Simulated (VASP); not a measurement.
A run of VASP 6.6.1 is set up as follows.

INCAR

```
SYSTEM = TeWO
ALGO = Normal
DIPOL = 0.5 0.5 0.298
EDIFF = 1E-6
ENCUT = 520
GGA = PS
IDIPOL = 3
ISIF = 2
ISMEAR = -1
LASPH = .True.
LCHARG = .True.
LDIPOL = .True.
LELF = .True.
LREAL = .False.
LVACPOTAV = .True.
LVHAR = .True.
LWAVE = .False.
NBANDS = 20
NELM = 80
PREC = Accurate
SIGMA = 0.02
```

File KPOINTS:

```
k-points
0
Gamma
  12 12 1
  0 0 0
```

The input POSCAR:

```
TeWO
1.0
    3.1446203402      0.0000000000      0.0000000000
   -1.5723101701      2.7233210999      0.0000000000
    0.0000000000      0.0000000000     30.1707239296
W O Te
1 1 1
Direct
    0.0000000000      0.0000000000      0.3094511455
    0.3333333333      0.6666666667      0.3432187972
    0.6666666667      0.3333333333      0.2422373211
```

Potentials or basis: VASP PAW PBE potentials, release 64 (W_sv, O, Te).

Launch:

```bash
$ cat potpaw_PBE.64/W_sv/POTCAR potpaw_PBE.64/O/POTCAR potpaw_PBE.64/Te/POTCAR > POTCAR
$ mpirun -np 1 vasp_std > vasp.out
```

What does it give for the largest force?

0.112 eV/Å.

What does it give for the band gap on the k mesh?

0.27 eV (least direct gap 0.35 eV).

Forces in eV/Å, atoms in the order of the input:
```
W    0.000  0.000 -0.077
O    0.000  0.000  0.112
Te   0.000  0.000 -0.035
```

Caveat: the PAW data sets were made with another functional, which shifts forces and pressure a little; spin-orbit coupling is left out, which moves the levels of the heavy elements.

The PBEsol single point behind this (3 atoms in its input) took 93 s of wall time on one MPI rank of AMD EPYC 9R45 (Zen 5). The host was shared with other jobs, which can slow a run.
